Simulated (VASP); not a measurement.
**B8N7 (a cell with a defect): single point with PBE**

B8N7 (a cell with a defect):

```
B N
1.0
    -1.27705   -2.21191   -4.22404
    -1.27705   -2.21191    4.22404
    -2.55409    4.42382    0.00000
B N
8 7
Direct
  0.66675 0.66658 0.83333
  0.66675 0.66658 0.33333
  0.16675 0.16658 0.83333
  0.16675 0.16658 0.33333
  0.08342 0.58325 0.16667
  0.08342 0.58325 0.66667
  0.58342 0.08325 0.16667
  0.58342 0.08325 0.66667
  0.85408 0.47925 0.64583
  0.35408 0.97925 0.83333
  0.35408 0.97925 0.33333
  0.27075 0.39592 0.16667
  0.27075 0.39592 0.66667
  0.77075 0.89592 0.16667
  0.77075 0.89592 0.66667
```

This cell differs from its parent crystal: atoms taken out, atom 9 moved 0.625 of the way to it and +0.000 Å across, host rigid.

```yaml
Program: VASP 6.6.1
Task: single point
Functional: PBE
Potentials_or_basis: VASP PAW PBE potentials, release 64 (B, N)
Cutoff: 520 eV
k_mesh: 6 × 6 × 6
Occupations: gaussian, width 0.05 eV
Spin: no spin polarisation
```

| Quantity | Value |
| --- | --- |
| Largest force | 67.963 eV/Å |

Forces on the atoms (eV/Å):
```
B     1.609  -1.468   2.407
B    -0.723   0.140   4.788
B     0.691   0.113   0.622
B    -0.238   0.327   0.411
B    -2.885  -1.744  -3.187
B   -33.519 -43.400 -38.263
B     3.715   1.632  -1.619
B     2.282  -0.445  -1.208
N    31.048  48.060  36.678
N    -3.563  -2.460   0.939
N     2.650   0.936   0.929
N     0.496   0.278   0.809
N    -0.583  -0.876  -1.606
N    -0.419  -0.100  -1.934
N    -0.564  -0.992   0.235
```

Levels at points of the mesh, in eV from the Fermi level:
```csv
k point,band 25,band 26,band 27,band 28,band 29,band 30,band 31,band 32
"(0.00, 0.00, 0.00)",-1.29,-0.87,0.00,0.13,0.81,3.86,4.16,5.60
"(0.50, 0.00, 0.00)",-1.52,-1.43,-0.73,-0.23,-0.09,2.44,3.84,4.77
"(0.00, 0.50, 0.50)",-1.55,-1.45,-1.07,-0.92,0.65,2.37,3.86,4.81
"(0.00, 0.50, 0.00)",-1.52,-1.32,-1.03,-0.59,-0.22,2.40,4.10,4.53
"(0.50, 0.00, 0.50)",-1.84,-1.56,-1.20,-0.15,0.59,2.39,3.91,4.87
"(0.50, 0.50, 0.00)",-1.23,-0.98,-0.10,-0.03,0.30,3.02,3.69,5.45
"(0.00, 0.00, 0.50)",-1.53,-1.42,-1.09,0.00,0.87,2.34,4.92,5.23
"(0.50, 0.50, 0.50)",-2.33,-1.71,-1.35,-1.04,1.04,1.81,3.23,4.61
```

Wall time 31 min on 1 thread of Intel Xeon 8259CL, on a shared host, peak memory 0.43 GiB.

Caveat: the cell carries a net charge on a neutralising background, which shifts energy and pressure; the cell differs from its parent crystal (atoms taken out, atom 9 moved 0.625 of the way to it and +0.000 Å across, host rigid); the cell is charged against a uniform background, so pressure and absolute levels hang on convention; atoms lie so close that the PAW spheres overlap strongly, which falsifies energies and pressures.
